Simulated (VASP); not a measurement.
# ZrS2 (P-3m1) in VASP: further runs

ZrS2 is run at these levels: r2SCAN; tasks: relaxation of the atoms, single point, relaxation of shape and atoms at fixed volume.

Program: VASP 6.6.1. These are calculated values, not measurements. Logs are shortened: lines on timing, memory, paths and dates and some standing lists are left out, and cuts for length are marked.

### 1 The cell of the first run

It takes space group P-3m1 (No. 164, trigonal). The conventional cell has a = 3.691 Å, b = 3.691 Å, c = 6.279 Å, α = 90.00°, β = 90.00°, γ = 120.00°. Zr (site symmetry -3m) has 6 S at 2.58 Å within 3.4 Å. Within 3.4 Å of S (site symmetry 3m) lie 3 Zr at 2.58 Å.

### 2 Relaxation of the atoms, r2SCAN (strain along c alone, the other axes held: +3.0 %)

Input file POSCAR:

```
ZrS2
1.0
    3.6910035152      0.0000000000      0.0000000000
   -1.8455017576      3.1965028097      0.0000000000
    0.0000000000      0.0000000000      6.2792050557
Zr S
1 2
Direct
    0.0000000000      0.0000000000      0.0000000000
    0.6666666667      0.3333333333      0.7688109840
    0.3333333333      0.6666666667      0.2311890160
```

Input file INCAR.step1:

```
SYSTEM = ZrS2
PREC = Accurate ; ENCUT = 500
ISMEAR = 0 ; SIGMA = 0.02
LREAL = .FALSE. ; LASPH = .TRUE.
NELM = 120 ; GGA = PE
ALGO = Normal ; EDIFF = 1E-5
LWAVE = .TRUE. ; LCHARG = .FALSE.
GGA_COMPAT = .FALSE. ; IBRION = 2
EDIFFG = -0.01 ; NELMIN = 4
NSW = 100 ; KPAR = 4
```

Input file INCAR.step2:

```
SYSTEM = ZrS2
PREC = Accurate ; ENCUT = 500
EDIFF = 1E-7 ; ISMEAR = 0
SIGMA = 0.02 ; LREAL = .FALSE.
LASPH = .TRUE. ; NELM = 120
ALGO = Normal ; ISIF = 2
LWAVE = .FALSE. ; LCHARG = .FALSE.
METAGGA = R2SCAN ; LMIXTAU = .TRUE.
IBRION = 2 ; NSW = 60
EDIFFG = -0.008 ; ISTART = 1
GGA_COMPAT = .FALSE. ; NELMIN = 4
KPAR = 4
```

Input file KPOINTS:

```
regular mesh
0
G
  12 12 6
  0 0 0
```

Potentials or basis: VASP PAW PBE potentials, release 64 (Zr_sv, S).

On the command line:

```console
> cat potpaw_PBE.64/Zr_sv/POTCAR potpaw_PBE.64/S/POTCAR > POTCAR
> cp INCAR.step1 INCAR
> mpirun -np 4 vasp_std > vasp.out
> cp INCAR.step2 INCAR
> mpirun -np 4 vasp_std > vasp.out
```

OUTCAR:

```text
SYSTEM = ZrS2
   PREC = Accurate
   ENCUT = 500
   EDIFF = 1E-7
   ISMEAR = 0
   LREAL = .FALSE.
   LASPH = .TRUE.
   NELM = 120
   ISIF = 2
   METAGGA = R2SCAN
   IBRION = 2
   NSW = 60
   EDIFFG = -0.008
   ISTART = 1
   NELMIN = 4

 ion  position               nearest neighbor table
   1  0.000  0.000  0.000-   2 2.58   3 2.58   2 2.58   3 2.58   2 2.58   3 2.58
   2  0.667  0.333  0.769-   1 2.58   1 2.58   1 2.58
   3  0.333  0.667  0.231-   1 2.58   1 2.58   1 2.58

  LATTYP: Found a hexagonal cell.
 ALAT       =     3.6910035152
 C/A-ratio  =     1.7012189313

  Lattice vectors:

 A1 = (   3.6910035152,   0.0000000000,   0.0000000000)
 A2 = (  -1.8455017576,   3.1965028097,   0.0000000000)
 A3 = (   0.0000000000,   0.0000000000,   6.2792050557)

Analysis of symmetry for initial positions (statically):
=====================================================================
 Subroutine PRICEL returns:
 Original cell was already a primitive cell.

 Routine SETGRP: Setting up the symmetry group for a
 hexagonal supercell.

 Subroutine GETGRP returns: Found 12 space group operations
 (whereof 12 operations were pure point group operations)
 out of a pool of 24 trial point group operations.

The static configuration has the point symmetry D_3d.

Analysis of symmetry for dynamics (positions and initial velocities):
=====================================================================
 Subroutine PRICEL returns:
 Original cell was already a primitive cell.

 Routine SETGRP: Setting up the symmetry group for a
 hexagonal supercell.

 Subroutine GETGRP returns: Found 12 space group operations
 (whereof 12 operations were pure point group operations)
 out of a pool of 24 trial point group operations.

The dynamic configuration has the point symmetry D_3d.

 Subroutine INISYM returns: Found 12 space group operations
 (whereof 12 operations are pure point group operations),
 and found     1 'primitive' translations

----------------------------------------------------------------------------------------

                                     Primitive cell

  volume of cell :      74.0840

  direct lattice vectors                    reciprocal lattice vectors
     3.691003515  0.000000000  0.000000000     0.270929029  0.156420948  0.000000000
    -1.845501758  3.196502810  0.000000000     0.000000000  0.312841896  0.000000000
     0.000000000  0.000000000  6.279205056     0.000000000  0.000000000  0.159255828

  length of vectors
     3.691003515  3.691003515  6.279205056     0.312841896  0.312841896  0.159255828

  position of ions in fractional coordinates (direct lattice)
     0.000000000  0.000000000  0.000000000
     0.666666667  0.333333333  0.768810984
     0.333333333  0.666666667  0.231189016

  ion indices of the primitive-cell ions
   primitive index   ion index
                 1           1
                 2           2
                 3           3

----------------------------------------------------------------------------------------

 KPOINTS: regular mesh

Automatic generation of k-mesh.
 Grid dimensions read from file:
 generate k-points for:   12   12    6

 Generating k-lattice:

  Cartesian coordinates                     Fractional coordinates (reciprocal lattice)
     0.022577419  0.013035079  0.000000000     0.083333333  0.000000000  0.000000000
     0.000000000  0.026070158  0.000000000     0.000000000  0.083333333  0.000000000
     0.000000000  0.000000000  0.026542638     0.000000000  0.000000000  0.166666667

  Length of vectors
     0.026070158  0.026070158  0.026542638

  Shift w.r.t. Gamma in fractional coordinates (k-lattice)
     0.000000000  0.000000000  0.000000000

 Subroutine IBZKPT returns following result:
 ===========================================

 Found    100 irreducible k-points:

 Following reciprocal coordinates:
            Coordinates               Weight
  0.000000  0.000000  0.000000      1.000000
  0.083333  0.000000  0.000000      6.000000
  0.166667  0.000000  0.000000      6.000000
  0.250000  0.000000  0.000000      6.000000
  0.333333  0.000000  0.000000      6.000000
  0.416667  0.000000  0.000000      6.000000
[... 16 lines left out ...]
  0.166667  0.000000  0.166667      6.000000
  0.000000  0.166667  0.166667      6.000000
 [... further k-points ...]
   k-points           NKPTS =    100   k-points in BZ     NKDIM =    100   number of bands    NBANDS=     16
   number of dos      NEDOS =    301   number of ions     NIONS =      3
   total plane-waves  NPLWV =  37632
   dimension x,y,z NGX =    28 NGY =   28 NGZ =   48
   dimension x,y,z NGXF=    56 NGYF=   56 NGZF=   96
   ions per type =               1   2
   NGX,Y,Z   is equivalent  to a cutoff of  12.61, 12.61, 12.71 a.u.
   NGXF,Y,Z  is equivalent  to a cutoff of  25.22, 25.22, 25.42 a.u.
 SYSTEM =  ZrS2
   PREC   = accura    normal or accurate (medium, high low for compatibility)
   ISTART =      1    job   : 0-new  1-cont  2-samecut
   ICHARG =      0    charge: 1-file 2-atom 10-const
   ISPIN  =      1    spin polarized calculation?
   LNONCOLLINEAR =      F non collinear calculations
   LSORBIT =      F    spin-orbit coupling
   LASPH  =      T    aspherical Exc in radial PAW
   ENCUT  =  500.0 eV  36.75 Ry    6.06 a.u.   6.73  6.73 11.45*2*pi/ulx,y,z
   NELM   =    120;   NELMIN=  4; NELMDL=  0     # of ELM steps
   EDIFF  = 0.1E-06   stopping-criterion for ELM
   LREAL  =      F    real-space projection
   EDIFFG = -.8E-02   stopping-criterion for IOM
   NSW    =     60    number of steps for IOM
   IBRION =      2    ionic relax: 0-MD 1-quasi-New 2-CG
   NFREE  =      1    steps in history (QN), initial steepest desc. (CG)
   ISIF   =      2    stress and relaxation
   ISYM   =      2    0-nonsym 1-usesym 2-fastsym
   POTIM  = 0.5000    time-step for ionic-motion
   TEBEG  =    0.0;   TEEND  =   0.0 temperature during run
   PSTRESS=    0.0 pullay stress
   NELECT =      24.0000    total number of electrons
   NUPDOWN=      -1.0000    fix difference up-down
   EMIN   =  10.00;   EMAX   =-10.00  energy-range for DOS
   EFERMI =   0.00;   METHOD = LEGACY
   ISMEAR =     0;   SIGMA  =   0.02  broadening in eV -4-tet -1-fermi 0-gaus
   EFERMI_NEDOS =   21; number of points for ismear=-14 and -15
   IALGO  =     38    algorithm
   IMIX   =      4    mixing-type and parameters
     AMIX     =   0.40;   BMIX     =  1.00
     AMIX_MAG =   1.60;   BMIX_MAG =  1.00
  volume/ion in A,a.u.               =      24.69       166.65
  Fermi-wavevector in a.u.,A,eV,Ry     =   1.124356  2.124725 17.200164  1.264176
  Thomas-Fermi vector in A             =   2.261027
   LORBIT       =      0    0 simple, 1 ext, 2 COOP (PROOUT), +10 PAW based schemes
   METAGGA = R2SCAN    functional components
   LHFCALC =     F    Hartree Fock is set to
   AEXX    =    0.0000 exact exchange contribution
   IVDW    =     0    specifies the selected vdW correction
   LEPSILON=     F    determine dielectric tensor
   LRPA    =     F    only Hartree local field effects (RPA)
 conjugate gradient relaxation of ions
 non-spin polarized calculation
 Gauss-broadening in eV      SIGMA  =   0.02
  energy-cutoff  :      500.00
  volume of cell :       74.08
 maximum number of plane-waves:      1896
 NGX is ok and might be reduce to    28

--------------------------------------- Ionic step        1  -------------------------------------------

 number of electron      24.0000000 magnetization

 Free energy of the ion-electron system (eV)
  ---------------------------------------------------
  ext. energy  EPLUGINS =         0.00000000
  ---------------------------------------------------
  free energy    TOTEN  =       -44.15847728 eV

  energy without entropy =      -44.15847728  energy(sigma->0) =      -44.15847728

------------------------ aborting loop because EDIFF is reached ----------------------------------------

  FORCE on cell =-STRESS in cart. coord.  units (eV):
  Direction    XX          YY          ZZ          XY          YZ          ZX
  --------------------------------------------------------------------------------------
  -------------------------------------------------------------------------------------
  Total       -0.3161818     -0.3161818     -0.6163671      0.0000000      0.0000000     -0.0000000
  in kB       -6.8379068     -6.8379068    -13.3298680      0.0000000      0.0000000     -0.0000000
  external PRESSURE =      -9.0018939 kB  Pullay stress =       0.0000000 kB
[... 59 lines left out ...]
  energy  without entropy=      -44.1601133544  energy(sigma->0) =      -44.16011335

--------------------------------------- Ionic step        3  -------------------------------------------

 number of electron      24.0000001 magnetization

 Free energy of the ion-electron system (eV)
  ---------------------------------------------------
  ext. energy  EPLUGINS =         0.00000000
  ---------------------------------------------------
  free energy    TOTEN  =       -44.16051013 eV

  energy without entropy =      -44.16051013  energy(sigma->0) =      -44.16051013

 E-fermi :   3.4785     XC(G=0):  -9.5948

 val. band max:        3.3817363649   @ k =   0.0833   0.0833   0.0000
 cond. band min:       4.8419407472   @ k =   0.5000   0.0000   0.5000
 fundamental gap:      1.4602043824
 Fermi energy:         3.4785231369

 k-point     1 :       0.0000    0.0000    0.0000
  band No.  band energies     occupation
      1     -47.1613      2.00000
      2     -24.5103      2.00000
      3     -24.3591      2.00000
      4     -24.3591      2.00000
      5      -9.5734      2.00000
      6      -8.2150      2.00000
[... 8 lines left out ...]
     15       6.2899      0.00000
     16       8.8962      0.00000
[... 420 lines left out ...]
  band No.  band energies     occupation
      1     -47.1567      2.00000
      2     -24.4960      2.00000
      3     -24.4242      2.00000
      4     -24.3729      2.00000
      5      -9.2771      2.00000
      6      -8.3105      2.00000
[... 8 lines left out ...]
     15       6.7335      0.00000
     16       8.3616      0.00000

 [... further k-points ...]

------------------------ aborting loop because EDIFF is reached ----------------------------------------

  FORCE on cell =-STRESS in cart. coord.  units (eV):
  Direction    XX          YY          ZZ          XY          YZ          ZX
  --------------------------------------------------------------------------------------
  -------------------------------------------------------------------------------------
  Total       -0.0663054     -0.0663054     -0.1925543     -0.0000000      0.0000000      0.0000000
  in kB       -1.4339551     -1.4339551     -4.1642776     -0.0000000      0.0000000      0.0000000
  external PRESSURE =      -2.3440626 kB  Pullay stress =       0.0000000 kB
[... 18 lines left out ...]
  FREE ENERGIE OF THE ION-ELECTRON SYSTEM (eV)
  ---------------------------------------------------
  free  energy   TOTEN  =       -44.1605101346 eV

  energy  without entropy=      -44.1605101346  energy(sigma->0) =      -44.16051013

 reached required accuracy - stopping structural energy minimisation
```

Run time: 5.1 min. Hardware: 4 MPI ranks of Intel Xeon Platinum 8259CL at 2.50GHz (Skylake/Cascade Lake), shared host; peak memory 0.28 GiB.

What came out:

| Property | Result |
| --- | --- |
| Free energy | -44.1605 eV |
| Energy gained by relaxing | 0.7 meV/atom |
| Ionic steps | 3 |
| Pressure after relaxing | -0.2 GPa |
| Largest force after relaxing | 0.003 eV/Å |
| Band gap on the k mesh | 1.46 eV (least direct gap 2.02 eV) |

Forces on the atoms (eV/Å):
```
Zr   0.000  0.000  0.000
S    0.000  0.000  0.003
S    0.000  0.000 -0.003
```

The path:
| step | energy change (eV) | largest force (eV/Å) | pressure (GPa) |
| --- | --- | --- | --- |
| 1 | 0.0000 | 0.1531 | -0.90 |
| 2 | -0.0016 | 0.0676 | -0.52 |
| 3 | -0.0020 | 0.0030 | -0.23 |

Final structure:
```yaml
crystal:
  lattice:
    - [3.69100, 0.00000, 0.00000]
    - [-1.84550, 3.19650, 0.00000]
    - [0.00000, 0.00000, 6.27921]
  atoms:
    - { symbol: Zr, position: [0.00000, 0.00000, 0.00000] }
    - { symbol: S, position: [0.66667, 0.33333, 0.77087] }
    - { symbol: S, position: [0.33333, 0.66667, 0.22913] }
```

Caveat: the cell differs from its parent crystal (strain along c alone, the other axes held: +3.0 %); the PAW data sets were made with another functional, which shifts forces and pressure a little. A k mesh can miss the band edges.

### 3 Relaxation of the atoms, r2SCAN (strain along c alone, the other axes held: +1.0 %)

Input file POSCAR:

```
ZrS2
1.0
    3.6910035152      0.0000000000      0.0000000000
   -1.8455017576      3.1965028097      0.0000000000
    0.0000000000      0.0000000000      6.1572787439
Zr S
1 2
Direct
    0.0000000000      0.0000000000      0.0000000000
    0.6666666667      0.3333333333      0.7643318249
    0.3333333333      0.6666666667      0.2356681751
```

Input file INCAR.step1:

```
PREC = Accurate
ENCUT = 500
ISMEAR = 0
SIGMA = 0.02
LREAL = False
LASPH = True
NELM = 120
GGA = PE
ALGO = Normal
EDIFF = 1E-5
LWAVE = True
LCHARG = False
GGA_COMPAT = False
IBRION = 2
EDIFFG = -0.01
NELMIN = 4
NSW = 100
KPAR = 4
```

Input file INCAR.step2:

```
PREC = Accurate
ENCUT = 500
EDIFF = 1E-7
ISMEAR = 0
SIGMA = 0.02
LREAL = False
LASPH = True
NELM = 120
ALGO = Normal
ISIF = 2
LWAVE = False
LCHARG = False
METAGGA = R2SCAN
LMIXTAU = True
IBRION = 2
NSW = 60
EDIFFG = -0.008
ISTART = 1
GGA_COMPAT = False
NELMIN = 4
KPAR = 4
```

Input file KPOINTS:

```
Automatic mesh
0
Gamma
  12 12 6
```

Potentials or basis: VASP PAW PBE potentials, release 64 (Zr_sv, S).

On the command line:

```console
> cat potpaw_PBE.64/Zr_sv/POTCAR potpaw_PBE.64/S/POTCAR > POTCAR
> cp INCAR.step1 INCAR
> mpirun -np 4 vasp_std > vasp.out
> cp INCAR.step2 INCAR
> mpirun -np 4 vasp_std > vasp.out
```

Run time: 5.1 min. Hardware: 4 MPI ranks of Intel Xeon Platinum 8259CL at 2.50GHz (Skylake/Cascade Lake), shared host; peak memory 0.27 GiB.

It converged, with:

* Free energy: -44.1628 eV
* Energy gained by relaxing: 0.7 meV/atom
* Ionic steps: 3
* Pressure after relaxing: -0.1 GPa
* Band gap on the k mesh: 1.40 eV (least direct gap 2.02 eV)

Forces in eV/Å, atoms in the order of the input:
```
Zr   0.000  0.000  0.000
S    0.000  0.000  0.003
S    0.000  0.000 -0.003
```

Stress tensor (GPa, compression positive):
```
-0.11  0.00  0.00
 0.00 -0.11  0.00
 0.00  0.00 -0.20
```

Step by step:
```csv
step,energy change (eV),largest force (eV/Å),pressure (GPa)
1,0.0000,0.1578,-0.83
2,-0.0017,0.0692,-0.43
3,-0.0021,0.0027,-0.14
```

Final structure:
```xyz
3
Lattice="3.6910 0.0000 0.0000 -1.8455 3.1965 0.0000 0.0000 0.0000 6.1573" Properties=species:S:1:pos:R:3 pbc="T T T"
Zr    0.0000    0.0000    0.0000
S     1.8455    1.0655    4.7195
S     0.0000    2.1310    1.4378
```

Levels at points of the mesh, in eV from the valence-band top:
```
           k point  band 9  band 10  band 11  band 12  band 13  band 14  band 15  band 16
(0.00, 0.00, 0.00)   -2.81    -0.09    -0.05    -0.05     1.97     1.97     2.86     5.44
(0.50, 0.00, 0.00)   -2.49    -2.31    -1.58    -1.14     1.56     3.68     3.97     6.07
(0.00, 0.00, 0.50)   -2.79    -1.48    -0.13    -0.13     1.95     1.95     3.21     5.68
(0.50, 0.00, 0.50)   -2.58    -2.21    -0.98    -0.82     1.40     3.67     3.97     5.74
```

Caveat: the cell differs from its parent crystal (strain along c alone, the other axes held: +1.0 %); the PAW data sets were made with another functional, which shifts forces and pressure a little.

### 4 Single point, r2SCAN

Input file POSCAR:

```
ZrS2
1.0
    3.6978590771      0.0000000000      0.0000000000
   -1.8489295386      3.2024399004      0.0000000000
    0.0000000000      0.0000000000      6.2559444265
Zr S
1 2
Direct
    0.0000000000      0.0000000000      0.0000000000
    0.6666666667      0.3333333333      0.7706760079
    0.3333333333      0.6666666667      0.2293239921
```

Input file INCAR.step1:

```
ALGO     = Normal         # electronic algorithm
EDIFF    = 1E-5           # SCF threshold, eV
ENCUT    = 550            # plane-wave cutoff, eV
GGA      = PE             # functional
GGA_COMPAT= False        
ISMEAR   = 0              # smearing method
LASPH    = True           # aspherical terms in the spheres
LCHARG   = False          # write CHGCAR
LREAL    = False          # projectors in reciprocal space
LWAVE    = True           # write WAVECAR
NBANDS   = 19             # bands
NELM     = 120            # most SCF steps
PREC     = Accurate       # precision mode
SIGMA    = 0.02           # smearing width, eV
```

Input file INCAR.step2:

```
ALGO     = Normal         # electronic algorithm
EDIFF    = 1E-6           # SCF threshold, eV
ENCUT    = 550            # plane-wave cutoff, eV
GGA_COMPAT= False        
ISIF     = 2              # what is computed and relaxed
ISMEAR   = 0              # smearing method
ISTART   = 1            
LASPH    = True           # aspherical terms in the spheres
LCHARG   = False          # write CHGCAR
LMIXTAU  = True         
LREAL    = False          # projectors in reciprocal space
LWAVE    = False          # write WAVECAR
METAGGA  = R2SCAN         # meta-GGA
NBANDS   = 19             # bands
NELM     = 120            # most SCF steps
PREC     = Accurate       # precision mode
SIGMA    = 0.02           # smearing width, eV
```

Input file KPOINTS:

```
k-points
0
Gamma
  18 18 9
```

On the command line:

```console
> cat potpaw_PBE.64/Zr_sv/POTCAR potpaw_PBE.64/S/POTCAR > POTCAR
> cp INCAR.step1 INCAR
> mpirun -np 1 vasp_std > vasp.out
> cp INCAR.step2 INCAR
> mpirun -np 1 vasp_std > vasp.out
```

It took 32 min on 1 thread of Intel Xeon 8259CL, shared host; peak memory 0.51 GiB.

The run converged. Its results:

```
Free energy            : -44.1598 eV
Pressure               : -0.4 GPa
Largest force          : 0.006 eV/Å
Band gap on the k mesh : 1.47 eV (least direct gap 2.03 eV)
```

Forces on the atoms (eV/Å):
```
Zr   0.000  0.000  0.000
S    0.000  0.000 -0.006
S    0.000  0.000  0.006
```

Levels at points of the mesh, in eV from the valence-band top:
```csv
k point,band 9,band 10,band 11,band 12,band 13,band 14,band 15,band 16
"(0.00, 0.00, 0.00)",-2.78,-0.12,-0.03,-0.03,2.00,2.00,2.91,5.50
"(0.50, 0.00, 0.00)",-2.46,-2.25,-1.48,-1.09,1.61,3.70,3.98,6.07
```

Caveat: the PAW data sets were made with another functional, which shifts forces and pressure a little.

(Part 1 of 2 ends here.)
